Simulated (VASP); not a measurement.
# BP (F-43m) in VASP: notebook

The runs below take BP through single point, with r2SCAN.

Program: VASP 6.6.1. These are calculated values, not measurements. Logs are shortened: lines on timing, memory, paths and dates and some standing lists are left out, and cuts for length are marked.

**1. The cell of the first run**

It takes space group F-43m (No. 216, cubic). Conventional cell: a = 4.537 Å, b = 4.537 Å, c = 4.537 Å, α = 90.00°, β = 90.00°, γ = 90.00°. Within 2.6 Å of B (site symmetry -43m) lie 4 P at 1.96 Å. P (site symmetry -43m) has 4 B at 1.96 Å within 2.6 Å.

**2. Single point, r2SCAN**

Input file POSCAR:

```
BP
1.0
    0.0000000000      2.2682668054      2.2682668054
    2.2682668054      0.0000000000      2.2682668054
    2.2682668054      2.2682668054      0.0000000000
B P
1 1
Direct
    0.0000000000      0.0000000000      0.0000000000
    0.2500000000      0.2500000000      0.2500000000
```

Input file INCAR.step1:

```
SYSTEM = BP
PREC = Accurate ; ENCUT = 550
ISMEAR = 0 ; SIGMA = 0.02
LREAL = .FALSE. ; LASPH = .TRUE.
NELM = 120 ; NBANDS = 11
GGA = PE ; ALGO = Normal
EDIFF = 1E-5 ; LWAVE = .TRUE.
LCHARG = .FALSE. ; GGA_COMPAT = .FALSE.
```

Input file INCAR.step2:

```
SYSTEM = BP
PREC = Accurate ; ENCUT = 550
EDIFF = 1E-6 ; ISMEAR = 0
SIGMA = 0.02 ; LREAL = .FALSE.
LASPH = .TRUE. ; NELM = 120
ALGO = Normal ; ISIF = 2
LWAVE = .FALSE. ; LCHARG = .FALSE.
METAGGA = R2SCAN ; LMIXTAU = .TRUE.
NBANDS = 11 ; ISTART = 1
GGA_COMPAT = .FALSE.
```

Input file KPOINTS:

```
regular mesh
0
G
  10 10 10
  0 0 0
```

Potentials or basis: VASP PAW PBE potentials, release 64 (B, P).

The run is started by

```
cat potpaw_PBE.64/B/POTCAR potpaw_PBE.64/P/POTCAR > POTCAR
cp INCAR.step1 INCAR
mpirun -np 1 vasp_std > vasp.out
cp INCAR.step2 INCAR
mpirun -np 1 vasp_std > vasp.out
```

OUTCAR:

```text
SYSTEM = BP
   PREC = Accurate
   ENCUT = 550
   EDIFF = 1E-6
   ISMEAR = 0
   LREAL = .FALSE.
   LASPH = .TRUE.
   NELM = 120
   ISIF = 2
   METAGGA = R2SCAN
   ISTART = 1

 ion  position               nearest neighbor table
   1  0.000  0.000  0.000-   2 1.96   2 1.96   2 1.96   2 1.96
   2  0.250  0.250  0.250-   1 1.96   1 1.96   1 1.96   1 1.96

  LATTYP: Found a face centered cubic cell.
 ALAT       =     4.5365336108

  Lattice vectors:

 A1 = (   0.0000000000,   2.2682668054,   2.2682668054)
 A2 = (   2.2682668054,   0.0000000000,   2.2682668054)
 A3 = (   2.2682668054,   2.2682668054,   0.0000000000)

Analysis of symmetry for initial positions (statically):
=====================================================================
 Subroutine PRICEL returns:
 Original cell was already a primitive cell.

 Routine SETGRP: Setting up the symmetry group for a
 face centered cubic supercell.

 Subroutine GETGRP returns: Found 24 space group operations
 (whereof 24 operations were pure point group operations)
 out of a pool of 48 trial point group operations.

The static configuration has the point symmetry T_d .

Analysis of symmetry for dynamics (positions and initial velocities):
=====================================================================
 Subroutine PRICEL returns:
 Original cell was already a primitive cell.

 Routine SETGRP: Setting up the symmetry group for a
 face centered cubic supercell.

 Subroutine GETGRP returns: Found 24 space group operations
 (whereof 24 operations were pure point group operations)
 out of a pool of 48 trial point group operations.

The dynamic configuration has the point symmetry T_d .

 Subroutine INISYM returns: Found 24 space group operations
 (whereof 24 operations are pure point group operations),
 and found     1 'primitive' translations

----------------------------------------------------------------------------------------

                                     Primitive cell

  volume of cell :      23.3406

  direct lattice vectors                    reciprocal lattice vectors
     0.000000000  2.268266805  2.268266805    -0.220432622  0.220432622  0.220432622
     2.268266805  0.000000000  2.268266805     0.220432622 -0.220432622  0.220432622
     2.268266805  2.268266805  0.000000000     0.220432622  0.220432622 -0.220432622

  length of vectors
     3.207813679  3.207813679  3.207813679     0.381800501  0.381800501  0.381800501

  position of ions in fractional coordinates (direct lattice)
     0.000000000  0.000000000  0.000000000
     0.250000000  0.250000000  0.250000000

[... 81 lines left out ...]
   NFREE  =      0    steps in history (QN), initial steepest desc. (CG)
   ISIF   =      2    stress and relaxation
   ISYM   =      2    0-nonsym 1-usesym 2-fastsym
   POTIM  = 0.5000    time-step for ionic-motion
   TEBEG  =    0.0;   TEEND  =   0.0 temperature during run
   PSTRESS=    0.0 pullay stress
   NELECT =       8.0000    total number of electrons
   NUPDOWN=      -1.0000    fix difference up-down
   EMIN   =  10.00;   EMAX   =-10.00  energy-range for DOS
   EFERMI =   0.00;   METHOD = LEGACY
   ISMEAR =     0;   SIGMA  =   0.02  broadening in eV -4-tet -1-fermi 0-gaus
   EFERMI_NEDOS =   21; number of points for ismear=-14 and -15
   IALGO  =     38    algorithm
   IMIX   =      4    mixing-type and parameters
     AMIX     =   0.40;   BMIX     =  1.00
     AMIX_MAG =   1.60;   BMIX_MAG =  1.00
  volume/ion in A,a.u.               =      11.67        78.76
  Fermi-wavevector in a.u.,A,eV,Ry     =   1.145691  2.165041 17.859102  1.312607
  Thomas-Fermi vector in A             =   2.282378
   LORBIT       =      0    0 simple, 1 ext, 2 COOP (PROOUT), +10 PAW based schemes
   METAGGA = R2SCAN    functional components
   LHFCALC =     F    Hartree Fock is set to
   AEXX    =    0.0000 exact exchange contribution
   IVDW    =     0    specifies the selected vdW correction
   LEPSILON=     F    determine dielectric tensor
   LRPA    =     F    only Hartree local field effects (RPA)
 non-spin polarized calculation
 Gauss-broadening in eV      SIGMA  =   0.02
  energy-cutoff  :      550.00
  volume of cell :       23.34
 maximum number of plane-waves:       701
 NGX is ok and might be reduce to    28

 number of electron       8.0000000 magnetization

 Free energy of the ion-electron system (eV)
  ---------------------------------------------------
  ext. energy  EPLUGINS =         0.00000000
  ---------------------------------------------------
  free energy    TOTEN  =       -17.31235589 eV

  energy without entropy =      -17.31235589  energy(sigma->0) =      -17.31235589

 E-fermi :   7.5255     XC(G=0): -11.5052

 val. band max:        7.4000960551   @ k =   0.0000   0.0000   0.0000
 cond. band min:       8.8458031245   @ k =   0.4000   0.4000   0.0000
 fundamental gap:      1.4457070694
 Fermi energy:         7.5255405165

 k-point     1 :       0.0000    0.0000    0.0000
  band No.  band energies     occupation
      1      -8.8678      2.00000
      2       7.4001      2.00000
      3       7.4001      2.00000
      4       7.4001      2.00000
      5      11.0423      0.00000
      6      11.0423      0.00000
      7      11.0423      0.00000
      8      15.4264      0.00000
      9      19.8121      0.00000
     10      20.0501      0.00000
     11      20.0501      0.00000
[... 309 lines left out ...]
 k-point    24 :       0.4000    0.3000    0.0000
  band No.  band energies     occupation
      1      -5.7690      2.00000
      2       0.8757      2.00000
      3       3.1397      2.00000
      4       3.6849      2.00000
      5       9.4411      0.00000
      6      11.3494      0.00000
      7      17.5578      0.00000
      8      17.5658      0.00000
      9      22.4529      0.00000
     10      23.4361      0.00000
     11      25.5606      0.00000

 [... further k-points ...]
[... 5 lines left out ...]
  --------------------------------------------------------------------------------------
  -------------------------------------------------------------------------------------
  Total       -0.0749662     -0.0749662     -0.0749662      0.0000000      0.0000000      0.0000000
  in kB       -5.1459300     -5.1459300     -5.1459300      0.0000000      0.0000000      0.0000000
  external PRESSURE =      -5.1459300 kB  Pullay stress =       0.0000000 kB

 VOLUME and BASIS-vectors are now :
 -----------------------------------------------------------------------------
  energy-cutoff  :      550.00
  volume of cell :       23.34
      direct lattice vectors                 reciprocal lattice vectors
     0.000000000  2.268266805  2.268266805    -0.220432622  0.220432622  0.220432622
     2.268266805  0.000000000  2.268266805     0.220432622 -0.220432622  0.220432622
     2.268266805  2.268266805  0.000000000     0.220432622  0.220432622 -0.220432622

 POSITION                                       TOTAL-FORCE (eV/Angst)
 -----------------------------------------------------------------------------------
      0.00000      0.00000      0.00000         0.000000      0.000000      0.000000
      1.13413      1.13413      1.13413        -0.000000     -0.000000     -0.000000
 -----------------------------------------------------------------------------------
    total drift:                               -0.000000     -0.000000     -0.000000

  FREE ENERGIE OF THE ION-ELECTRON SYSTEM (eV)
  ---------------------------------------------------
  free  energy   TOTEN  =       -17.3123558915 eV

  energy  without entropy=      -17.3123558915  energy(sigma->0) =      -17.31235589
```

OUTCAR.step1:

```text
SYSTEM = BP
   PREC = Accurate
   ENCUT = 550
   ISMEAR = 0
   LREAL = .FALSE.
   LASPH = .TRUE.
[... 558 lines left out ...]
      0.00000      0.00000      0.00000         0.000000     -0.000000     -0.000000
      1.13413      1.13413      1.13413        -0.000000      0.000000      0.000000
 -----------------------------------------------------------------------------------
    total drift:                               -0.000000     -0.000000     -0.000000

  FREE ENERGIE OF THE ION-ELECTRON SYSTEM (eV)
  ---------------------------------------------------
  free  energy   TOTEN  =       -12.9309564347 eV

  energy  without entropy=      -12.9309564347  energy(sigma->0) =      -12.93095643
```

OSZICAR.step1:

```text
N       E                     dE             d eps       ncg     rms          rms(c)
DAV:   1     0.105999910465E+02    0.10600E+02   -0.40823E+03  1034   0.690E+02
DAV:   2    -0.129405284751E+02   -0.23541E+02   -0.22194E+02  1356   0.114E+02
DAV:   3    -0.136376020276E+02   -0.69707E+00   -0.69463E+00  1310   0.168E+01
DAV:   4    -0.136405991079E+02   -0.29971E-02   -0.29968E-02  1173   0.130E+00
DAV:   5    -0.136406149363E+02   -0.15828E-04   -0.15828E-04  1296   0.937E-02    0.721E+00
DAV:   6    -0.130293847864E+02    0.61123E+00   -0.13930E+00  1163   0.511E+00    0.389E+00
DAV:   7    -0.129382482617E+02    0.91137E-01   -0.23411E-01  1283   0.241E+00    0.133E+00
DAV:   8    -0.129304237180E+02    0.78245E-02   -0.26640E-02  1221   0.936E-01    0.193E-01
DAV:   9    -0.129307490853E+02   -0.32537E-03   -0.71694E-04  1201   0.181E-01    0.123E-01
DAV:  10    -0.129309449000E+02   -0.19581E-03   -0.24662E-04  1166   0.988E-02    0.281E-02
DAV:  11    -0.129309554257E+02   -0.10526E-04   -0.11247E-05  1274   0.223E-02    0.331E-02
DAV:  12    -0.129309564347E+02   -0.10089E-05   -0.44003E-06   595   0.105E-02
   1 F= -.12930956E+02 E0= -.12930956E+02  d E =-.210968E-24
```

Run time: 1.9 min. Hardware: 1 thread of Intel Xeon 8259CL, shared host; peak memory 0.16 GiB.

What came out:

| Property | Result |
| --- | --- |
| Free energy | -17.3124 eV |
| Pressure | -0.5 GPa |
| Band gap on the k mesh | 1.45 eV (least direct gap 3.64 eV) |

Caveat: the PAW data sets were made with another functional, which shifts forces and pressure a little.

**3. Single point, r2SCAN (12.02 Å³/atom)**

This run uses another cell than the first one, of 12.02 Å³/atom.

Input file POSCAR:

```
BP
1.0
    0.0000000000      2.2907263532      2.2907263532
    2.2907263532      0.0000000000      2.2907263532
    2.2907263532      2.2907263532      0.0000000000
B P
1 1
Direct
    0.0000000000      0.0000000000      0.0000000000
    0.2500000000      0.2500000000      0.2500000000
```

Input file INCAR.step1:

```
PREC = Accurate
ENCUT = 550
ISMEAR = 0
SIGMA = 0.02
LREAL = F
LASPH = T
NELM = 120
NBANDS = 11
GGA = PE
ALGO = Normal
EDIFF = 1E-5
LWAVE = T
LCHARG = F
GGA_COMPAT = F
```

Input file INCAR.step2:

```
PREC = Accurate
ENCUT = 550
EDIFF = 1E-6
ISMEAR = 0
SIGMA = 0.02
LREAL = F
LASPH = T
NELM = 120
ALGO = Normal
ISIF = 2
LWAVE = F
LCHARG = F
METAGGA = R2SCAN
LMIXTAU = T
NBANDS = 11
ISTART = 1
GGA_COMPAT = F
```

Input file KPOINTS:

```
Automatic mesh
0
Gamma
  10 10 10
```

Potentials or basis: VASP PAW PBE potentials, release 64 (B, P).

The run is started by

```
cat potpaw_PBE.64/B/POTCAR potpaw_PBE.64/P/POTCAR > POTCAR
cp INCAR.step1 INCAR
mpirun -np 1 vasp_std > vasp.out
cp INCAR.step2 INCAR
mpirun -np 1 vasp_std > vasp.out
```

Wall time 1.9 min (1 thread of Intel Xeon 8259CL, shared host); peak memory 0.16 GiB.

It converged, with:

* Free energy: -17.3001 eV
* Pressure: -5.2 GPa
* Band gap on the k mesh: 1.48 eV (least direct gap 3.60 eV)

Levels at points of the mesh, in eV from the valence-band top:
| k point | band 1 | band 2 | band 3 | band 4 | band 5 | band 6 | band 7 | band 8 |
| --- | --- | --- | --- | --- | --- | --- | --- | --- |
| (0.00, 0.00, 0.00) | -16.00 | 0.00 | 0.00 | 0.00 | 3.60 | 3.60 | 3.60 | 7.56 |
| (0.50, 0.00, 0.00) | -12.62 | -9.29 | -1.83 | -1.83 | 3.96 | 5.01 | 5.01 | 10.81 |
| (0.50, 0.50, 0.00) | -10.99 | -8.97 | -4.24 | -4.24 | 1.60 | 1.93 | 12.78 | 12.78 |

Caveat: the cell stands under tension; the PAW data sets were made with another functional, which shifts forces and pressure a little.

(Continued in part 2 of 2.)
